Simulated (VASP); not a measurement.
# BN (F-43m) in VASP: single point with HSE06

Aim: the single point of BN with HSE06.

All numbers are computed with VASP 6.6.1; they aren't measurements. Logs are shortened: lines on timing, memory, paths and dates and some standing lists are left out, and cuts for length are marked.

## Step 1: The cell of the first run

It takes space group F-43m (No. 216, cubic). The conventional cell has a = 3.606 Å, b = 3.606 Å, c = 3.606 Å, α = 90.00°, β = 90.00°, γ = 90.00°. Within 2.1 Å of B (site symmetry -43m) lie 4 N at 1.56 Å. Within 2.1 Å of N (site symmetry -43m) lie 4 B at 1.56 Å.

## Step 2: Single point, HSE06

Contents of POSCAR:

```
BN
1.0
    7.2115910000      0.0000000000      0.0000000000
    0.0000000000      7.2115910000      0.0000000000
    0.0000000000      0.0000000000      7.2115910000
B N
32 32
Direct
    0.0000000000      0.0000000000      0.0000000000
    0.0000000000      0.0000000000      0.5000000000
    0.0000000000      0.5000000000      0.0000000000
    0.0000000000      0.5000000000      0.5000000000
    0.5000000000      0.0000000000      0.0000000000
    0.5000000000      0.0000000000      0.5000000000
    0.5000000000      0.5000000000      0.0000000000
    0.5000000000      0.5000000000      0.5000000000
    0.2500000000      0.2500000000      0.0000000000
    0.2500000000      0.2500000000      0.5000000000
    0.2500000000      0.7500000000      0.0000000000
    0.2500000000      0.7500000000      0.5000000000
    0.7500000000      0.2500000000      0.0000000000
    0.7500000000      0.2500000000      0.5000000000
    0.7500000000      0.7500000000      0.0000000000
    0.7500000000      0.7500000000      0.5000000000
    0.2500000000      0.0000000000      0.2500000000
    0.2500000000      0.0000000000      0.7500000000
    0.2500000000      0.5000000000      0.2500000000
    0.2500000000      0.5000000000      0.7500000000
    0.7500000000      0.0000000000      0.2500000000
    0.7500000000      0.0000000000      0.7500000000
    0.7500000000      0.5000000000      0.2500000000
    0.7500000000      0.5000000000      0.7500000000
    0.0000000000      0.2500000000      0.2500000000
    0.0000000000      0.2500000000      0.7500000000
    0.0000000000      0.7500000000      0.2500000000
    0.0000000000      0.7500000000      0.7500000000
    0.5000000000      0.2500000000      0.2500000000
    0.5000000000      0.2500000000      0.7500000000
    0.5000000000      0.7500000000      0.2500000000
    0.5000000000      0.7500000000      0.7500000000
    0.1250000000      0.1250000000      0.1250000000
    0.1250000000      0.1250000000      0.6250000000
    0.1250000000      0.6250000000      0.1250000000
    0.1250000000      0.6250000000      0.6250000000
    0.6250000000      0.1250000000      0.1250000000
    0.6250000000      0.1250000000      0.6250000000
    0.6250000000      0.6250000000      0.1250000000
    0.6250000000      0.6250000000      0.6250000000
    0.3750000000      0.3750000000      0.1250000000
    0.3750000000      0.3750000000      0.6250000000
    0.3750000000      0.8750000000      0.1250000000
    0.3750000000      0.8750000000      0.6250000000
    0.8750000000      0.3750000000      0.1250000000
    0.8750000000      0.3750000000      0.6250000000
    0.8750000000      0.8750000000      0.1250000000
    0.8750000000      0.8750000000      0.6250000000
    0.3750000000      0.1250000000      0.3750000000
    0.3750000000      0.1250000000      0.8750000000
    0.3750000000      0.6250000000      0.3750000000
    0.3750000000      0.6250000000      0.8750000000
    0.8750000000      0.1250000000      0.3750000000
    0.8750000000      0.1250000000      0.8750000000
    0.8750000000      0.6250000000      0.3750000000
    0.8750000000      0.6250000000      0.8750000000
    0.1250000000      0.3750000000      0.3750000000
    0.1250000000      0.3750000000      0.8750000000
    0.1250000000      0.8750000000      0.3750000000
    0.1250000000      0.8750000000      0.8750000000
    0.6250000000      0.3750000000      0.3750000000
    0.6250000000      0.3750000000      0.8750000000
    0.6250000000      0.8750000000      0.3750000000
    0.6250000000      0.8750000000      0.8750000000
```

Contents of INCAR.step1:

```
PREC = Accurate
ENCUT = 520
EDIFF = 1E-5
ISMEAR = -1
SIGMA = 0.05
LREAL = Auto
LASPH = True
NELM = 100
ALGO = Normal
ISIF = 2
LWAVE = True
LCHARG = False
GGA = PE
ISYM = 0
NBANDS = 166
NCORE = 4
```

Contents of INCAR.step2:

```
PREC = Accurate
ENCUT = 520
EDIFF = 1E-6
ISMEAR = -1
SIGMA = 0.05
LREAL = Auto
LASPH = True
NELM = 100
ALGO = Normal
ISIF = 2
LWAVE = False
LCHARG = False
GGA = PE
LHFCALC = True
HFSCREEN = 0.2079
PRECFOCK = Fast
ISTART = 1
ISYM = 0
NBANDS = 166
NCORE = 4
```

Contents of KPOINTS:

```
Automatic mesh
0
Gamma
  1 1 1
  0.25 0.25 0.25
```

Potentials or basis: VASP PAW PBE potentials, release 64 (B, N).

On the command line:

```bash
cat potpaw_PBE.64/B/POTCAR potpaw_PBE.64/N/POTCAR > POTCAR
cp INCAR.step1 INCAR
mpirun -np 4 vasp_std > vasp.out
cp INCAR.step2 INCAR
mpirun -np 4 vasp_std > vasp.out
```

OUTCAR:

```text
PREC = Accurate
   ENCUT = 520
   EDIFF = 1E-6
   ISMEAR = -1
   LREAL = Auto
   LASPH = True
   NELM = 100
   ISIF = 2
   GGA = PE
   LHFCALC = True
   HFSCREEN = 0.2079
   PRECFOCK = Fast
   ISTART = 1
   ISYM = 0

 ion  position               nearest neighbor table
   1  0.000  0.000  0.000-  33 1.56  47 1.56  54 1.56  60 1.56
   2  0.000  0.000  0.500-  34 1.56  48 1.56  53 1.56  59 1.56
   3  0.000  0.500  0.000-  35 1.56  45 1.56  56 1.56  58 1.56
   4  0.000  0.500  0.500-  36 1.56  46 1.56  55 1.56  57 1.56
   5  0.500  0.000  0.000-  37 1.56  43 1.56  50 1.56  64 1.56
   6  0.500  0.000  0.500-  38 1.56  44 1.56  49 1.56  63 1.56
[... 56 lines left out ...]
  63  0.625  0.875  0.375-   6 1.56  16 1.56  21 1.56  31 1.56
  64  0.625  0.875  0.875-   5 1.56  15 1.56  22 1.56  32 1.56

IMPORTANT INFORMATION: All symmetrisations will be switched off!
NOSYMM: (Re-)initialisation of all symmetry stuff for point group C_1.

----------------------------------------------------------------------------------------

                                     Primitive cell

  volume of cell :     375.0535

  direct lattice vectors                    reciprocal lattice vectors
     7.211591000  0.000000000  0.000000000     0.138665656  0.000000000  0.000000000
     0.000000000  7.211591000  0.000000000     0.000000000  0.138665656  0.000000000
     0.000000000  0.000000000  7.211591000     0.000000000  0.000000000  0.138665656

  length of vectors
     7.211591000  7.211591000  7.211591000     0.138665656  0.138665656  0.138665656

  position of ions in fractional coordinates (direct lattice)
     0.000000000  0.000000000  0.000000000
     0.000000000  0.000000000  0.500000000
     0.000000000  0.500000000  0.000000000
     0.000000000  0.500000000  0.500000000
     0.500000000  0.000000000  0.000000000
     0.500000000  0.000000000  0.500000000
[... 56 lines left out ...]
     0.625000000  0.875000000  0.375000000
     0.625000000  0.875000000  0.875000000

  ion indices of the primitive-cell ions
   primitive index   ion index
                 1           1
                 2           2
                 3           3
                 4           4
                 5           5
                 6           6
[... 56 lines left out ...]
                63          63
                64          64

[... 60 lines left out ...]
   PSTRESS=    0.0 pullay stress
   NELECT =     256.0000    total number of electrons
   NUPDOWN=      -1.0000    fix difference up-down
   EMIN   =  10.00;   EMAX   =-10.00  energy-range for DOS
   EFERMI =   0.00;   METHOD = LEGACY
   ISMEAR =    -1;   SIGMA  =   0.05  broadening in eV -4-tet -1-fermi 0-gaus
   EFERMI_NEDOS =   21; number of points for ismear=-14 and -15
   IALGO  =     38    algorithm
   IMIX   =      1    mixing-type and parameters
     AMIX     =   0.40;   BMIX     =  1.00
     AMIX_MAG =   1.60;   BMIX_MAG =  1.00
  volume/ion in A,a.u.               =       5.86        39.55
  Fermi-wavevector in a.u.,A,eV,Ry     =   1.441420  2.723888 28.268692  2.077690
  Thomas-Fermi vector in A             =   2.560054
   LORBIT       =      0    0 simple, 1 ext, 2 COOP (PROOUT), +10 PAW based schemes
   GGA     = PE    functional components
   LHFCALC =     T    Hartree Fock is set to
   PRECFOCK=fast      Normal, Fast or Accurate (Low or Medium for compatibility)
   ENCUT4O =  -1.0   cutoff for four orbital integrals eV
   NKREDX  =     1    reduce k-point grid by
   NKREDY  =     1    reduce k-point grid by
   NKREDZ  =     1    reduce k-point grid by
   AEXX    =    0.2500 exact exchange contribution
   HFSCREEN=    0.2079 screening length (either q_TF or 0.3 A-1)
   HFSCREENC=   0.2079 screening length for correlation (either q_TF or 0.3 A-1)
   ENCUTFOCK=  -1.0 apply spherical cutoff to Coloumb kernel
   IVDW    =     0    specifies the selected vdW correction
   LEPSILON=     F    determine dielectric tensor
   LRPA    =     F    only Hartree local field effects (RPA)
 non-spin polarized calculation
  energy-cutoff  :      520.00
  volume of cell :      375.05
 maximum number of plane-waves:     10107
 NGX is ok and might be reduce to    54

 number of electron     256.0000103 magnetization

 Free energy of the ion-electron system (eV)
  ---------------------------------------------------
  ext. energy  EPLUGINS =         0.00000000
  ---------------------------------------------------
  free energy    TOTEN  =      -650.52534503 eV

  energy without entropy =     -650.52534503  energy(sigma->0) =     -650.52534503

 E-fermi :   7.4507     XC(G=0): -10.5175

 val. band max:        6.2288564565   @ k =   0.2500   0.2500   0.2500
 cond. band min:      13.6298253252   @ k =  -0.2500   0.2500   0.2500
 fundamental gap:      7.4009688688
 Fermi energy:         7.4507327026

 k-point     1 :       0.2500    0.2500    0.2500
  band No.  band energies     occupation
      1     -15.1482      2.00000
      2     -14.0797      2.00000
      3     -14.0797      2.00000
      4     -14.0797      2.00000
      5     -13.0740      2.00000
      6     -13.0740      2.00000
[... 561 lines left out ...]
    139      16.5473      0.00000
    140      16.5473      0.00000
 [bands above 140 left out]

------------------------ aborting loop because EDIFF is reached ----------------------------------------

  FORCE on cell =-STRESS in cart. coord.  units (eV):
  Direction    XX          YY          ZZ          XY          YZ          ZX
  --------------------------------------------------------------------------------------
  -------------------------------------------------------------------------------------
  Total       -6.2034797     -6.2034806     -6.2034912     -0.0000012      0.0000015     -0.0000083
  in kB      -26.5004155    -26.5004194    -26.5004645     -0.0000053      0.0000066     -0.0000353
  external PRESSURE =     -26.5004331 kB  Pullay stress =       0.0000000 kB

 VOLUME and BASIS-vectors are now :
 -----------------------------------------------------------------------------
  energy-cutoff  :      520.00
  volume of cell :      375.05
      direct lattice vectors                 reciprocal lattice vectors
     7.211591000  0.000000000  0.000000000     0.138665656  0.000000000  0.000000000
     0.000000000  7.211591000  0.000000000     0.000000000  0.138665656  0.000000000
     0.000000000  0.000000000  7.211591000     0.000000000  0.000000000  0.138665656

 POSITION                                       TOTAL-FORCE (eV/Angst)
 -----------------------------------------------------------------------------------
      0.00000      0.00000      0.00000        -0.000000      0.000000     -0.000001
      0.00000      0.00000      3.60580        -0.000001      0.000000     -0.000001
      0.00000      3.60580      0.00000        -0.000000      0.000001     -0.000000
      0.00000      3.60580      3.60580        -0.000000     -0.000000      0.000000
      3.60580      0.00000      0.00000         0.000000      0.000001     -0.000000
      3.60580      0.00000      3.60580        -0.000000      0.000001     -0.000000
[... 56 lines left out ...]
      4.50724      6.31014      2.70435         0.000206     -0.000206     -0.000208
      4.50724      6.31014      6.31014         0.000207     -0.000207     -0.000207
 -----------------------------------------------------------------------------------
    total drift:                                0.000000     -0.000039      0.000029

  FREE ENERGIE OF THE ION-ELECTRON SYSTEM (eV)
  ---------------------------------------------------
  free  energy   TOTEN  =      -650.5253450309 eV

  energy  without entropy=     -650.5253450308  energy(sigma->0) =     -650.52534503
```

Wall time 59 min (4 MPI ranks of Intel Xeon Platinum 8488C (Sapphire Rapids), shared host); peak memory 0.35 GiB.

Results:

- Free energy: -650.5253 eV
- Pressure: -2.7 GPa
- Band gap on the k mesh: 7.40 eV

Caveat: the PAW data sets were made with another functional, which shifts forces and pressure a little; a shifted mesh leaves out Γ, where band edges can lie.
